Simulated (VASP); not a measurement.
# AlGaAs2 (P-4m2) in VASP: a series of runs

The runs below take AlGaAs2 through single point, relaxation of cell and atoms, with r2SCAN.

Program: VASP 6.6.1. These are calculated values, not measurements. Logs are shortened: lines on timing, memory, paths and dates and some standing lists are left out, and cuts for length are marked.

## Step 1: The cell of the first run

The structure is tetragonal, space group P-4m2 (No. 115). The conventional cell has a = 3.626 Å, b = 3.626 Å, c = 5.110 Å, α = 90.00°, β = 90.00°, γ = 90.00°. Al (site symmetry -4m2) has 4 As at 2.19 Å within 2.9 Å. Within 3.0 Å of Ga (site symmetry -4m2) lie 4 As at 2.25 Å. As (site symmetry 2mm) has 2 Al at 2.19 Å and 2 Ga at 2.25 Å within 2.9 Å.

## Step 2: Single point, r2SCAN

POSCAR reads:

```
AlGaAs2
1.0
    3.6263799480      0.0000000000      0.0000000000
    0.0000000000      3.6263799480      0.0000000000
    0.0000000000      0.0000000000      5.1097692483
Al Ga As
1 1 2
Direct
    0.5000000000      0.5000000000      0.5000000000
    0.0000000000      0.0000000000      0.0000000000
    0.5000000000      0.0000000000      0.7390831726
    0.0000000000      0.5000000000      0.2609168274
```

INCAR.step1 reads:

```
ALGO = Normal
EDIFF = 1E-5
ENCUT = 550
GGA = PE
GGA_COMPAT = False
ISMEAR = 0
LASPH = True
LCHARG = False
LREAL = False
LWAVE = True
NBANDS = 21
NELM = 120
PREC = Accurate
SIGMA = 0.1
```

INCAR.step2 reads:

```
ALGO = Normal
EDIFF = 1E-6
ENCUT = 550
GGA_COMPAT = False
ISIF = 2
ISMEAR = 0
ISTART = 1
LASPH = True
LCHARG = False
LMIXTAU = True
LREAL = False
LWAVE = False
METAGGA = R2SCAN
NBANDS = 21
NELM = 120
PREC = Accurate
SIGMA = 0.1
```

KPOINTS reads:

```
k-points
0
Gamma
  6 6 4
```

Potentials or basis: VASP PAW PBE potentials, release 64 (Al, Ga_d, As).

Command:

```
$ cat potpaw_PBE.64/Al/POTCAR potpaw_PBE.64/Ga_d/POTCAR potpaw_PBE.64/As/POTCAR > POTCAR
$ cp INCAR.step1 INCAR
$ mpirun -np 1 vasp_std > vasp.out
$ cp INCAR.step2 INCAR
$ mpirun -np 1 vasp_std > vasp.out
```

OUTCAR:

```text
EDIFF = 1E-6
   ENCUT = 550
   ISIF = 2
   ISMEAR = 0
   ISTART = 1
   LASPH = True
   LREAL = False
   METAGGA = R2SCAN
   NELM = 120
   PREC = Accurate

 ion  position               nearest neighbor table
   1  0.500  0.500  0.500-   3 2.19   4 2.19   3 2.19   4 2.19
   2  0.000  0.000  0.000-   3 2.25   4 2.25   4 2.25   3 2.25
   3  0.500  0.000  0.739-   1 2.19   1 2.19   2 2.25   2 2.25
   4  0.000  0.500  0.261-   1 2.19   1 2.19   2 2.25   2 2.25

  LATTYP: Found a simple tetragonal cell.
 ALAT       =     3.6263799480
 C/A-ratio  =     1.4090551243

  Lattice vectors:

 A1 = (   3.6263799480,   0.0000000000,   0.0000000000)
 A2 = (   0.0000000000,   3.6263799480,   0.0000000000)
 A3 = (   0.0000000000,   0.0000000000,   5.1097692483)

Analysis of symmetry for initial positions (statically):
=====================================================================
 Subroutine PRICEL returns:
 Original cell was already a primitive cell.

 Routine SETGRP: Setting up the symmetry group for a
 simple tetragonal supercell.

 Subroutine GETGRP returns: Found  8 space group operations
 (whereof  8 operations were pure point group operations)
 out of a pool of 16 trial point group operations.

The static configuration has the point symmetry D_2d.

Analysis of symmetry for dynamics (positions and initial velocities):
=====================================================================
 Subroutine PRICEL returns:
 Original cell was already a primitive cell.

 Routine SETGRP: Setting up the symmetry group for a
 simple tetragonal supercell.

 Subroutine GETGRP returns: Found  8 space group operations
 (whereof  8 operations were pure point group operations)
 out of a pool of 16 trial point group operations.

The dynamic configuration has the point symmetry D_2d.

 Subroutine INISYM returns: Found  8 space group operations
 (whereof  8 operations are pure point group operations),
 and found     1 'primitive' translations

----------------------------------------------------------------------------------------

                                     Primitive cell

  volume of cell :      67.1967

  direct lattice vectors                    reciprocal lattice vectors
     3.626379948  0.000000000  0.000000000     0.275757095  0.000000000  0.000000000
     0.000000000  3.626379948  0.000000000     0.000000000  0.275757095  0.000000000
     0.000000000  0.000000000  5.109769248     0.000000000  0.000000000  0.195703554

  length of vectors
     3.626379948  3.626379948  5.109769248     0.275757095  0.275757095  0.195703554

  position of ions in fractional coordinates (direct lattice)
     0.500000000  0.500000000  0.500000000
     0.000000000  0.000000000  0.000000000
     0.500000000  0.000000000  0.739083173
     0.000000000  0.500000000  0.260916827

  ion indices of the primitive-cell ions
   primitive index   ion index
                 1           1
                 2           2
                 3           3
                 4           4

----------------------------------------------------------------------------------------

 KPOINTS: k-points

Automatic generation of k-mesh.
 Grid dimensions read from file:
 generate k-points for:    6    6    4

 Generating k-lattice:

  Cartesian coordinates                     Fractional coordinates (reciprocal lattice)
     0.045959516  0.000000000  0.000000000     0.166666667  0.000000000  0.000000000
     0.000000000  0.045959516  0.000000000     0.000000000  0.166666667  0.000000000
     0.000000000  0.000000000  0.048925888     0.000000000  0.000000000  0.250000000

  Length of vectors
     0.045959516  0.045959516  0.048925888

  Shift w.r.t. Gamma in fractional coordinates (k-lattice)
     0.000000000  0.000000000  0.000000000

 Subroutine IBZKPT returns following result:
 ===========================================

 Found     30 irreducible k-points:

 Following reciprocal coordinates:
            Coordinates               Weight
  0.000000  0.000000  0.000000      1.000000
  0.166667  0.000000  0.000000      4.000000
  0.333333  0.000000  0.000000      4.000000
  0.500000  0.000000  0.000000      2.000000
  0.166667  0.166667  0.000000      4.000000
  0.333333  0.166667  0.000000      8.000000
[... 16 lines left out ...]
  0.333333  0.000000  0.500000      4.000000
  0.500000  0.000000  0.500000      2.000000
 [... further k-points ...]
   k-points           NKPTS =     30   k-points in BZ     NKDIM =     30   number of bands    NBANDS=     21
   number of dos      NEDOS =    301   number of ions     NIONS =      4
   total plane-waves  NPLWV =  31360
   dimension x,y,z NGX =    28 NGY =   28 NGZ =   40
   dimension x,y,z NGXF=    56 NGYF=   56 NGZF=   80
   ions per type =               1   1   2
   NGX,Y,Z   is equivalent  to a cutoff of  12.84, 12.84, 13.01 a.u.
   NGXF,Y,Z  is equivalent  to a cutoff of  25.67, 25.67, 26.03 a.u.
 SYSTEM =  unknown system
   PREC   = accura    normal or accurate (medium, high low for compatibility)
   ISTART =      1    job   : 0-new  1-cont  2-samecut
   ICHARG =      0    charge: 1-file 2-atom 10-const
   ISPIN  =      1    spin polarized calculation?
   LNONCOLLINEAR =      F non collinear calculations
   LSORBIT =      F    spin-orbit coupling
   LASPH  =      T    aspherical Exc in radial PAW
   ENCUT  =  550.0 eV  40.42 Ry    6.36 a.u.   6.93  6.93  9.77*2*pi/ulx,y,z
   NELM   =    120;   NELMIN=  2; NELMDL=  0     # of ELM steps
   EDIFF  = 0.1E-05   stopping-criterion for ELM
   LREAL  =      F    real-space projection
   EDIFFG = 0.1E-04   stopping-criterion for IOM
   NSW    =      0    number of steps for IOM
   IBRION =     -1    ionic relax: 0-MD 1-quasi-New 2-CG
   NFREE  =      0    steps in history (QN), initial steepest desc. (CG)
   ISIF   =      2    stress and relaxation
   ISYM   =      2    0-nonsym 1-usesym 2-fastsym
   POTIM  = 0.5000    time-step for ionic-motion
   TEBEG  =    0.0;   TEEND  =   0.0 temperature during run
   PSTRESS=    0.0 pullay stress
   NELECT =      26.0000    total number of electrons
   NUPDOWN=      -1.0000    fix difference up-down
   EMIN   =  10.00;   EMAX   =-10.00  energy-range for DOS
   EFERMI =   0.00;   METHOD = LEGACY
   ISMEAR =     0;   SIGMA  =   0.10  broadening in eV -4-tet -1-fermi 0-gaus
   EFERMI_NEDOS =   21; number of points for ismear=-14 and -15
   IALGO  =     38    algorithm
   IMIX   =      4    mixing-type and parameters
     AMIX     =   0.40;   BMIX     =  1.00
     AMIX_MAG =   1.60;   BMIX_MAG =  1.00
  volume/ion in A,a.u.               =      16.80       113.37
  Fermi-wavevector in a.u.,A,eV,Ry     =   1.192935  2.254320 19.362356  1.423093
  Thomas-Fermi vector in A             =   2.328961
   LORBIT       =      0    0 simple, 1 ext, 2 COOP (PROOUT), +10 PAW based schemes
   METAGGA = R2SCAN    functional components
   LHFCALC =     F    Hartree Fock is set to
   AEXX    =    0.0000 exact exchange contribution
   IVDW    =     0    specifies the selected vdW correction
   LEPSILON=     F    determine dielectric tensor
   LRPA    =     F    only Hartree local field effects (RPA)
 non-spin polarized calculation
 Gauss-broadening in eV      SIGMA  =   0.10
  energy-cutoff  :      550.00
  volume of cell :       67.20
 maximum number of plane-waves:      1984
 NGX is ok and might be reduce to    28

 number of electron      25.9999992 magnetization

 Free energy of the ion-electron system (eV)
  ---------------------------------------------------
  ext. energy  EPLUGINS =         0.00000000
  ---------------------------------------------------
  free energy    TOTEN  =       -47.11536221 eV

  energy without entropy =      -47.11536221  energy(sigma->0) =      -47.11536221

 E-fermi :   7.2625     XC(G=0): -11.2369

 val. band max:        6.7826174731   @ k =   0.0000   0.0000   0.0000
 cond. band min:       7.8746084103   @ k =   0.5000   0.5000   0.0000
 fundamental gap:      1.0919909372
 Fermi energy:         7.2624933469

 k-point     1 :       0.0000    0.0000    0.0000
  band No.  band energies     occupation
      1      -9.0250      2.00000
      2      -8.8337      2.00000
      3      -8.8337      2.00000
      4      -8.7553      2.00000
      5      -8.6927      2.00000
      6      -8.3131      2.00000
[... 13 lines left out ...]
     20      17.0747      0.00000
     21      17.3232      0.00000

 k-point     2 :       0.1667    0.0000    0.0000
  band No.  band energies     occupation
      1      -9.0162      2.00000
      2      -8.8851      2.00000
      3      -8.8321      2.00000
      4      -8.7489      2.00000
      5      -8.6995      2.00000
      6      -7.9899      2.00000
[... 13 lines left out ...]
     20      15.6475      0.00000
     21      16.8503      0.00000

 k-point     3 :       0.3333    0.0000    0.0000
  band No.  band energies     occupation
      1      -9.0129      2.00000
      2      -8.9293      2.00000
      3      -8.8290      2.00000
      4      -8.7350      2.00000
      5      -8.7130      2.00000
      6      -7.1416      2.00000
[... 13 lines left out ...]
     20      14.7117      0.00000
     21      15.9026      0.00000
[... 457 lines left out ...]
 k-point    23 :       0.3333    0.0000    0.5000
  band No.  band energies     occupation
      1      -9.0447      2.00000
      2      -8.9208      2.00000
      3      -8.8307      2.00000
      4      -8.7241      2.00000
      5      -8.7128      2.00000
      6      -6.2407      2.00000
[... 13 lines left out ...]
     20      15.4122      0.00000
     21      15.9347      0.00000

 k-point    24 :       0.5000    0.0000    0.5000
  band No.  band energies     occupation
      1      -9.0438      2.00000
      2      -8.9348      2.00000
      3      -8.8289      2.00000
      4      -8.7195      2.00000
      5      -8.7175      2.00000
      6      -5.8406      2.00000
[... 13 lines left out ...]
     20      15.2899      0.00000
     21      15.6821      0.00000

 [... further k-points ...]

------------------------ aborting loop because EDIFF is reached ----------------------------------------

  FORCE on cell =-STRESS in cart. coord.  units (eV):
  Direction    XX          YY          ZZ          XY          YZ          ZX
  --------------------------------------------------------------------------------------
  -------------------------------------------------------------------------------------
  Total       18.8026166     18.8026166     18.1076177      0.0000000     -0.0000000      0.0000000
  in kB      448.3126325    448.3126325    431.7417054      0.0000000     -0.0000000      0.0000000
  external PRESSURE =     442.7889901 kB  Pullay stress =       0.0000000 kB

 VOLUME and BASIS-vectors are now :
 -----------------------------------------------------------------------------
  energy-cutoff  :      550.00
  volume of cell :       67.20
      direct lattice vectors                 reciprocal lattice vectors
     3.626379948  0.000000000  0.000000000     0.275757095  0.000000000  0.000000000
     0.000000000  3.626379948  0.000000000     0.000000000  0.275757095  0.000000000
     0.000000000  0.000000000  5.109769248     0.000000000  0.000000000  0.195703554

 POSITION                                       TOTAL-FORCE (eV/Angst)
 -----------------------------------------------------------------------------------
      1.81319      1.81319      2.55488         0.000000     -0.000000      0.000000
      0.00000      0.00000      0.00000        -0.000000     -0.000000      0.000000
      1.81319      0.00000      3.77654         0.000000      0.000000      1.316866
      0.00000      1.81319      1.33322         0.000000     -0.000000     -1.316866
 -----------------------------------------------------------------------------------
    total drift:                               -0.000000     -0.000000     -0.000000

  FREE ENERGIE OF THE ION-ELECTRON SYSTEM (eV)
  ---------------------------------------------------
  free  energy   TOTEN  =       -47.1153622140 eV

  energy  without entropy=      -47.1153622140  energy(sigma->0) =      -47.11536221
```

Run time: 56 s. Hardware: 1 thread of Intel Xeon 6975P-C (Granite Rapids), shared host; peak memory 0.2 GiB.

Results:

- Free energy: -47.1154 eV
- Pressure: 44.3 GPa
- Largest force: 1.317 eV/Å
- Band gap on the k mesh: 1.09 eV (least direct gap 1.58 eV)

Forces in eV/Å, atoms in the order of the input:
```
Al   0.000  0.000  0.000
Ga   0.000  0.000  0.000
As   0.000  0.000  1.317
As   0.000  0.000 -1.317
```

Caveat: the cell stands under pressure; the PAW data sets were made with another functional, which shifts forces and pressure a little. A k mesh can miss the band edges.

[end of part 1 of 2]
